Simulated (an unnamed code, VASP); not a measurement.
# Ag: VASP beside the unnamed code

The input INCAR:

```
  PREC = Accurate
  ENCUT = 600
  EDIFF = 1E-7
  ISMEAR = 0
  SIGMA = 0.1
  LREAL = False
  LASPH = True
  NELM = 80
  ALGO = Fast
  ISIF = 3
  LWAVE = False
  LCHARG = False
  GGA = PE
  IBRION = 2
  NSW = 90
  EDIFFG = -0.04
```

KPOINTS

```
Automatic mesh
0
Gamma
  4 4 4
```

POSCAR

```
Ag
1.0
    5.9761290600      0.0000000000      0.0000000000
    0.0000000000      5.9761290600      0.0000000000
    0.0000000000      0.0000000000      4.0526125200
Ag
4
Direct
    0.1577016000      0.5000000000      0.0000000000
    0.8422984000      0.5000000000      0.0000000000
    0.5000000000      0.1577016000      0.0000000000
    0.5000000000      0.8422984000      0.0000000000
```

Input for the unnamed code:

```yaml
crystal:
  lattice:
    - [5.97612906, 0.0, 0.0]
    - [0.0, 5.97612906, 0.0]
    - [0.0, 0.0, 4.05261252]
  atoms:
    - { symbol: Ag, position: [0.1577016, 0.5, 0.0] }
    - { symbol: Ag, position: [0.8422984, 0.5, 0.0] }
    - { symbol: Ag, position: [0.5, 0.1577016, 0.0] }
    - { symbol: Ag, position: [0.5, 0.8422984, 0.0] }
basis:
  ecutwfc: 420
kpoints:
  mp_grid: { grid: [4, 4, 4] }
hamiltonian:
  xc: pbe
scf:
  occupations: { method: gaussian, width: 0.1 }
  lower_state_search: "off"
output:
  forces: true
  stress: true
  eigenvalues: true
relax:
  adjacent_minimum: "off"
  f_tol: 0.04
  max_steps: 70
  cell: { stress_tol: 0.4 }
```

Alike in both runs: task relaxation of cell and atoms; functional PBE; k mesh 4 × 4 × 4; occupations gaussian, width 0.1 eV; no spin polarisation.

```csv
,VASP,unnamed code
version,VASP 6.6.1,unnamed code
potentials or method,"VASP PAW PBE potentials, release 64 (Ag), cutoff 600 eV","scalar-relativistic, plane waves, PAW"
valence electrons in the cell,44,76
```

|  | VASP | unnamed code | unnamed code less VASP |
| --- | --- | --- | --- |
| gap on the k mesh at the Fermi level, each at its own relaxed structure (eV) | none | none | - |
| relaxed volume (Å³/atom) | 29.63 | 29.56 | -0.067 |
| relaxed length of the cell vector where the two differ most in proportion (Å) | 6.625 | 6.613 | -0.0119 |

A gap of «none» marks a metal or a gap that the smearing closes. VASP's potentials hold 44 valence electrons a cell and the unnamed code's 76, so a difference there can come from the potentials and not from the codes.

The k mesh is coarse, so the values compare programs but aren't converged. Noted on VASP's run: the volume moved by over 15 %.

Time and hardware:

|  | VASP | unnamed code |
| --- | --- | --- |
| wall time | not given | 133 s |
| run on | 1 core | 1 thread |
| processor | Intel Xeon Platinum 8488C (Sapphire Rapids) | Intel Xeon at 2.5 GHz (Skylake/Cascade Lake) |
| launch command | `mpirun -np 1 vasp_std > vasp.out` | `dft run input.yaml --threads 1 --pin off --max-ram 2560MiB --backend cpu --events-out ev --progress --plain --runs-dir out` |

Each run was timed once on a host shared with other jobs, which can slow it. The unnamed code's time covers its whole relaxation, of 11 steps. The unnamed code was a development build.
